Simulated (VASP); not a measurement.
# SrCl2 in VASP: notebook

Aim: see how the results for SrCl2 move with the level of theory and the settings. Levels: r2SCAN, LDA. Tasks: single point.

Everything below comes from runs of VASP 6.6.1. Logs are shortened: lines on timing, memory, paths and dates and some standing lists are left out, and cuts for length are marked.

### 1 The cell of the first run

It takes space group Fm-3m (No. 225, cubic). The conventional cell has a = 6.977 Å, b = 6.977 Å, c = 6.977 Å, α = 90.00°, β = 90.00°, γ = 90.00°. Within 4.0 Å of Sr (site symmetry m-3m) lie 8 Cl at 3.02 Å. Within 4.0 Å of Cl (site symmetry -43m) lie 4 Sr at 3.02 Å and 6 Cl at 3.49 Å.

### 2 Single point, r2SCAN

POSCAR

```
SrCl2
1.0
    0.0000000000      3.4883500000      3.4883500000
    3.4883500000      0.0000000000      3.4883500000
    3.4883500000      3.4883500000      0.0000000000
Sr Cl
1 2
Direct
    0.0000000000      0.0000000000      0.0000000000
    0.7500000000      0.7500000000      0.7500000000
    0.2500000000      0.2500000000      0.2500000000
```

INCAR.step1

```
SYSTEM = SrCl2
PREC = Accurate ; ENCUT = 520
ISMEAR = 1 ; SIGMA = 0.05
LREAL = .False. ; LASPH = .True.
NELM = 60 ; NBANDS = 19
GGA = PE ; ALGO = Normal
EDIFF = 1E-4 ; LWAVE = .True.
LCHARG = .False.
```

INCAR.step2

```
SYSTEM = SrCl2
PREC = Accurate ; ENCUT = 520
EDIFF = 1E-7 ; ISMEAR = 1
SIGMA = 0.05 ; LREAL = .False.
LASPH = .True. ; NELM = 60
ALGO = Normal ; ISIF = 2
LWAVE = .False. ; LCHARG = .False.
METAGGA = R2SCAN ; LMIXTAU = .True.
NBANDS = 19 ; ISTART = 1
```

KPOINTS

```
regular mesh
0
Gamma
  6 6 6
  0 0 0
```

Potentials or basis: VASP PAW PBE potentials, release 64 (Sr_sv, Cl).

Run with:

```console
> cat potpaw_PBE.64/Sr_sv/POTCAR potpaw_PBE.64/Cl/POTCAR > POTCAR
> cp INCAR.step1 INCAR
> mpirun -np 1 vasp_std > vasp.out
> cp INCAR.step2 INCAR
> mpirun -np 1 vasp_std > vasp.out
```

OUTCAR:

```text
SYSTEM = SrCl2
   PREC = Accurate
   ENCUT = 520
   EDIFF = 1E-7
   ISMEAR = 1
   LREAL = .False.
   LASPH = .True.
   NELM = 60
   ISIF = 2
   METAGGA = R2SCAN
   ISTART = 1

 ion  position               nearest neighbor table
   1  0.000  0.000  0.000-   2 3.02   2 3.02   2 3.02   2 3.02   3 3.02   3 3.02   3 3.02   3 3.02

   2  0.750  0.750  0.750-   1 3.02   1 3.02   1 3.02   1 3.02
   3  0.250  0.250  0.250-   1 3.02   1 3.02   1 3.02   1 3.02

  LATTYP: Found a face centered cubic cell.
 ALAT       =     6.9767000000

  Lattice vectors:

 A1 = (   0.0000000000,   3.4883500000,   3.4883500000)
 A2 = (   3.4883500000,   0.0000000000,   3.4883500000)
 A3 = (   3.4883500000,   3.4883500000,   0.0000000000)

Analysis of symmetry for initial positions (statically):
=====================================================================
 Subroutine PRICEL returns:
 Original cell was already a primitive cell.

 Routine SETGRP: Setting up the symmetry group for a
 face centered cubic supercell.

 Subroutine GETGRP returns: Found 48 space group operations
 (whereof 48 operations were pure point group operations)
 out of a pool of 48 trial point group operations.

The static configuration has the point symmetry O_h .

Analysis of symmetry for dynamics (positions and initial velocities):
=====================================================================
 Subroutine PRICEL returns:
 Original cell was already a primitive cell.

 Routine SETGRP: Setting up the symmetry group for a
 face centered cubic supercell.

 Subroutine GETGRP returns: Found 48 space group operations
 (whereof 48 operations were pure point group operations)
 out of a pool of 48 trial point group operations.

The dynamic configuration has the point symmetry O_h .

 Subroutine INISYM returns: Found 48 space group operations
 (whereof 48 operations are pure point group operations),
 and found     1 'primitive' translations

----------------------------------------------------------------------------------------

                                     Primitive cell

  volume of cell :      84.8966

  direct lattice vectors                    reciprocal lattice vectors
     0.000000000  3.488350000  3.488350000    -0.143334241  0.143334241  0.143334241
     3.488350000  0.000000000  3.488350000     0.143334241 -0.143334241  0.143334241
     3.488350000  3.488350000  0.000000000     0.143334241  0.143334241 -0.143334241

  length of vectors
     4.933271880  4.933271880  4.933271880     0.248262188  0.248262188  0.248262188

  position of ions in fractional coordinates (direct lattice)
     0.000000000  0.000000000  0.000000000
     0.750000000  0.750000000  0.750000000
     0.250000000  0.250000000  0.250000000

  ion indices of the primitive-cell ions
   primitive index   ion index
                 1           1
                 2           2
                 3           3

----------------------------------------------------------------------------------------

 KPOINTS: regular mesh

Automatic generation of k-mesh.
 Grid dimensions read from file:
 generate k-points for:    6    6    6

 Generating k-lattice:

  Cartesian coordinates                     Fractional coordinates (reciprocal lattice)
    -0.023889040  0.023889040  0.023889040     0.166666667  0.000000000  0.000000000
     0.023889040 -0.023889040  0.023889040     0.000000000  0.166666667  0.000000000
     0.023889040  0.023889040 -0.023889040     0.000000000  0.000000000  0.166666667

  Length of vectors
     0.041377031  0.041377031  0.041377031

  Shift w.r.t. Gamma in fractional coordinates (k-lattice)
     0.000000000  0.000000000  0.000000000

 Subroutine IBZKPT returns following result:
 ===========================================

 Found     16 irreducible k-points:

 Following reciprocal coordinates:
            Coordinates               Weight
  0.000000  0.000000  0.000000      1.000000
  0.166667  0.000000  0.000000      8.000000
  0.333333  0.000000  0.000000      8.000000
  0.500000  0.000000  0.000000      4.000000
  0.166667  0.166667  0.000000      6.000000
  0.333333  0.166667  0.000000     24.000000
[... 8 lines left out ...]
 -0.333333  0.333333  0.166667     24.000000
 -0.333333  0.500000  0.166667     12.000000
   k-points           NKPTS =     16   k-points in BZ     NKDIM =     16   number of bands    NBANDS=     19
   number of dos      NEDOS =    301   number of ions     NIONS =      3
   total plane-waves  NPLWV =  64000
   dimension x,y,z NGX =    40 NGY =   40 NGZ =   40
   dimension x,y,z NGXF=    80 NGYF=   80 NGZF=   80
   ions per type =               1   2
   NGX,Y,Z   is equivalent  to a cutoff of  13.48, 13.48, 13.48 a.u.
   NGXF,Y,Z  is equivalent  to a cutoff of  26.96, 26.96, 26.96 a.u.
 SYSTEM =  SrCl2
   PREC   = accura    normal or accurate (medium, high low for compatibility)
   ISTART =      1    job   : 0-new  1-cont  2-samecut
   ICHARG =      0    charge: 1-file 2-atom 10-const
   ISPIN  =      1    spin polarized calculation?
   LNONCOLLINEAR =      F non collinear calculations
   LSORBIT =      F    spin-orbit coupling
   LASPH  =      T    aspherical Exc in radial PAW
   ENCUT  =  520.0 eV  38.22 Ry    6.18 a.u.   9.17  9.17  9.17*2*pi/ulx,y,z
   NELM   =     60;   NELMIN=  2; NELMDL=  0     # of ELM steps
   EDIFF  = 0.1E-06   stopping-criterion for ELM
   LREAL  =      F    real-space projection
   EDIFFG = 0.1E-05   stopping-criterion for IOM
   NSW    =      0    number of steps for IOM
   IBRION =     -1    ionic relax: 0-MD 1-quasi-New 2-CG
   NFREE  =      0    steps in history (QN), initial steepest desc. (CG)
   ISIF   =      2    stress and relaxation
   ISYM   =      2    0-nonsym 1-usesym 2-fastsym
   POTIM  = 0.5000    time-step for ionic-motion
   TEBEG  =    0.0;   TEEND  =   0.0 temperature during run
   PSTRESS=    0.0 pullay stress
   NELECT =      24.0000    total number of electrons
   NUPDOWN=      -1.0000    fix difference up-down
   EMIN   =  10.00;   EMAX   =-10.00  energy-range for DOS
   EFERMI =   0.00;   METHOD = LEGACY
   ISMEAR =     1;   SIGMA  =   0.05  broadening in eV -4-tet -1-fermi 0-gaus
   EFERMI_NEDOS =   21; number of points for ismear=-14 and -15
   IALGO  =     38    algorithm
   IMIX   =      4    mixing-type and parameters
     AMIX     =   0.40;   BMIX     =  1.00
     AMIX_MAG =   1.60;   BMIX_MAG =  1.00
  volume/ion in A,a.u.               =      28.30       190.97
  Fermi-wavevector in a.u.,A,eV,Ry     =   1.074439  2.030396 15.706833  1.154420
  Thomas-Fermi vector in A             =   2.210267
   LORBIT       =      0    0 simple, 1 ext, 2 COOP (PROOUT), +10 PAW based schemes
   METAGGA = R2SCAN    functional components
   LHFCALC =     F    Hartree Fock is set to
   AEXX    =    0.0000 exact exchange contribution
   IVDW    =     0    specifies the selected vdW correction
   LEPSILON=     F    determine dielectric tensor
   LRPA    =     F    only Hartree local field effects (RPA)
 non-spin polarized calculation
 Methfessel and Paxton  Order N= 1 SIGMA  =   0.05
  energy-cutoff  :      520.00
  volume of cell :       84.90
 maximum number of plane-waves:      2301
 NGX is ok and might be reduce to    40

 number of electron      24.0000003 magnetization

 Free energy of the ion-electron system (eV)
  ---------------------------------------------------
  ext. energy  EPLUGINS =         0.00000000
  ---------------------------------------------------
  free energy    TOTEN  =       -35.69589758 eV

  energy without entropy =      -35.69596828  energy(sigma->0) =      -35.69592115

 E-fermi :  -0.1814     XC(G=0):  -8.7676

 val. band max:       -0.2207801679   @ k =   0.5000   0.5000   0.0000
 cond. band min:       5.7462859483   @ k =   0.0000   0.0000   0.0000
 fundamental gap:      5.9670661163
 Fermi energy:        -0.1813944840

 k-point     1 :       0.0000    0.0000    0.0000
  band No.  band energies     occupation
      1     -34.1709      2.00000
      2     -15.5408      2.00000
      3     -15.5408      2.00000
      4     -15.5408      2.00000
      5     -14.1085      2.00000
      6     -13.2336      2.00000
[... 11 lines left out ...]
     18       9.4039      0.00000
     19       9.8475      0.00000

 k-point     2 :       0.1667    0.0000    0.0000
  band No.  band energies     occupation
      1     -34.1700      2.00000
      2     -15.6402      2.00000
      3     -15.5443      2.00000
      4     -15.5443      2.00000
      5     -13.9458      2.00000
      6     -13.2918      2.00000
[... 11 lines left out ...]
     18       9.2005      0.00000
     19      10.3168      0.00000

 k-point     3 :       0.3333    0.0000    0.0000
  band No.  band energies     occupation
      1     -34.1684      2.00000
      2     -15.7917      2.00000
      3     -15.5511      2.00000
      4     -15.5511      2.00000
      5     -13.7253      2.00000
      6     -13.3408      2.00000
[... 11 lines left out ...]
     18       9.0780      0.00000
     19       9.5463      0.00000

 k-point     4 :       0.5000    0.0000    0.0000
  band No.  band energies     occupation
      1     -34.1675      2.00000
      2     -15.8527      2.00000
      3     -15.5546      2.00000
      4     -15.5546      2.00000
      5     -13.6989      2.00000
      6     -13.2916      2.00000
[... 231 lines left out ...]
     18       9.2689      0.00000
     19      10.2792      0.00000

 k-point    15 :      -0.3333    0.3333    0.1667
  band No.  band energies     occupation
      1     -34.1667      2.00000
      2     -15.7856      2.00000
      3     -15.7131      2.00000
      4     -15.5671      2.00000
      5     -13.4818      2.00000
      6     -13.3838      2.00000
[... 11 lines left out ...]
     18       9.8121      0.00000
     19      10.2002      0.00000

 k-point    16 :      -0.3333    0.5000    0.1667
  band No.  band energies     occupation
      1     -34.1664      2.00000
      2     -15.8438      2.00000
      3     -15.6702      2.00000
      4     -15.5738      2.00000
      5     -13.4775      2.00000
      6     -13.3584      2.00000
[... 11 lines left out ...]
     18      10.1996      0.00000
     19      10.5511      0.00000

------------------------ aborting loop because EDIFF is reached ----------------------------------------

  FORCE on cell =-STRESS in cart. coord.  units (eV):
  Direction    XX          YY          ZZ          XY          YZ          ZX
  --------------------------------------------------------------------------------------
  -------------------------------------------------------------------------------------
  Total        0.1800103      0.1800103      0.1800103      0.0000000     -0.0000000      0.0000000
  in kB        3.3971736      3.3971736      3.3971736      0.0000000     -0.0000000      0.0000000
  external PRESSURE =       3.3971736 kB  Pullay stress =       0.0000000 kB

 VOLUME and BASIS-vectors are now :
 -----------------------------------------------------------------------------
  energy-cutoff  :      520.00
  volume of cell :       84.90
      direct lattice vectors                 reciprocal lattice vectors
     0.000000000  3.488350000  3.488350000    -0.143334241  0.143334241  0.143334241
     3.488350000  0.000000000  3.488350000     0.143334241 -0.143334241  0.143334241
     3.488350000  3.488350000  0.000000000     0.143334241  0.143334241 -0.143334241

 POSITION                                       TOTAL-FORCE (eV/Angst)
 -----------------------------------------------------------------------------------
      0.00000      0.00000      0.00000         0.000000      0.000000     -0.000000
      5.23252      5.23252      5.23252        -0.000000     -0.000000      0.000000
      1.74418      1.74418      1.74418         0.000000      0.000000     -0.000000
 -----------------------------------------------------------------------------------
    total drift:                               -0.000000     -0.000000      0.000000

  FREE ENERGIE OF THE ION-ELECTRON SYSTEM (eV)
  ---------------------------------------------------
  free  energy   TOTEN  =       -35.6958975813 eV

  energy  without entropy=      -35.6959682807  energy(sigma->0) =      -35.69592115
```

It took 80 s on 1 thread of AMD EPYC 9R45 (Zen 5), shared host; peak memory 0.23 GiB.

Results:

```yaml
Free_energy: -35.6959 eV
Pressure: 0.3 GPa
Band_gap_on_the_k_mesh: 5.97 eV (least direct gap 5.99 eV)
```

Caveat: the PAW data sets were made with another functional, which shifts forces and pressure a little. r2SCAN opens gaps a little over a GGA but as a rule still falls short of measured ones.

### 3 Single point, r2SCAN

POSCAR is that of step 2.

INCAR.step1

```
PREC = Accurate
ENCUT = 520
ISMEAR = 1
SIGMA = 0.05
LREAL = F
LASPH = T
NELM = 80
NBANDS = 19
GGA = PE
ALGO = Normal
EDIFF = 1E-4
LWAVE = T
LCHARG = F
```

INCAR.step2

```
PREC = Accurate
ENCUT = 520
EDIFF = 1E-7
ISMEAR = 1
SIGMA = 0.05
LREAL = F
LASPH = T
NELM = 80
ALGO = Normal
ISIF = 2
LWAVE = F
LCHARG = F
METAGGA = R2SCAN
LMIXTAU = T
NBANDS = 19
ISTART = 1
```

KPOINTS

```
Automatic mesh
0
Gamma
  6 6 6
```

Potentials or basis: VASP PAW PBE potentials, release 64 (Sr_sv, Cl).

Run with:

```console
> cat potpaw_PBE.64/Sr_sv/POTCAR potpaw_PBE.64/Cl/POTCAR > POTCAR
> cp INCAR.step1 INCAR
> mpirun -np 1 vasp_std > vasp.out
> cp INCAR.step2 INCAR
> mpirun -np 1 vasp_std > vasp.out
```

It took 79 s on 1 thread of AMD EPYC 9R45 (Zen 5), shared host; peak memory 0.23 GiB.

The run converged. Its results:

```yaml
Free_energy: -35.6959 eV
Pressure: 0.3 GPa
Band_gap_on_the_k_mesh: 5.97 eV (least direct gap 5.99 eV)
```

Levels at points of the mesh, in eV from the valence-band top:
```tsv
k point	band 9	band 10	band 11	band 12	band 13	band 14	band 15	band 16
(0.00, 0.00, 0.00)	-2.15	-0.35	-0.35	-0.35	5.97	6.69	6.69	9.62
(0.50, 0.00, 0.00)	-1.48	-1.35	-1.07	-1.07	7.29	7.29	8.23	8.25
(0.50, 0.50, 0.00)	-1.92	-0.40	-0.40	0.00	5.99	7.79	8.22	8.71
```

Caveat: the PAW data sets were made with another functional, which shifts forces and pressure a little. A k mesh can miss the band edges.

### 4 Single point, LDA

INCAR

```
SYSTEM = SrCl2
PREC = Accurate
ENCUT = 520
EDIFF = 1E-6
ISMEAR = 1
SIGMA = 0.05
LREAL = .FALSE.
LASPH = .TRUE.
NELM = 100
ALGO = Normal
ISIF = 2
LWAVE = .FALSE.
LCHARG = .TRUE.
GGA = CA
LELF = .TRUE.
LVHAR = .TRUE.
NBANDS = 19
```

KPOINTS

```
regular mesh
0
G
  5 5 5
  0 0 0
```

POSCAR

```
SrCl2
1.0
    0.0000000000      3.4883500000      3.4883500000
    3.4883500000      0.0000000000      3.4883500000
    3.4883500000      3.4883500000      0.0000000000
Sr Cl
1 2
Direct
   -0.0097240000     -0.0002240000     -0.0007080000
    0.7494120000      0.7559290000      0.7488050000
    0.2603750000      0.2503140000      0.2444680000
```

Potentials or basis: VASP PAW LDA potentials, release 64 (Sr_sv, Cl).

Run with:

```console
> cat potpaw_LDA.64/Sr_sv/POTCAR potpaw_LDA.64/Cl/POTCAR > POTCAR
> mpirun -np 1 vasp_std > vasp.out
```

Run time: 50 s. Hardware: 1 thread of AMD EPYC 9R45 (Zen 5), shared host; peak memory 0.22 GiB.

It converged, with:

```yaml
Free_energy: -14.0163 eV
Pressure: -2.6 GPa
Largest_force: 0.191 eV/Å
Band_gap_on_the_k_mesh: 4.95 eV (least direct gap 5.23 eV)
```

Forces in eV/Å, atoms in the order of the input:
```
Sr  -0.005  0.110  0.155
Cl  -0.075 -0.012 -0.042
Cl   0.080 -0.098 -0.113
```

Stress tensor (GPa, compression positive):
```
-2.64 -0.07 -0.09
-0.07 -2.65  0.19
-0.09  0.19 -2.66
```

Levels at points of the mesh, in eV from the valence-band top:
```tsv
k point	band 9	band 10	band 11	band 12	band 13	band 14	band 15	band 16
(0.00, 0.00, 0.00)	-2.12	-0.29	-0.28	-0.28	4.95	5.89	5.90	8.70
```
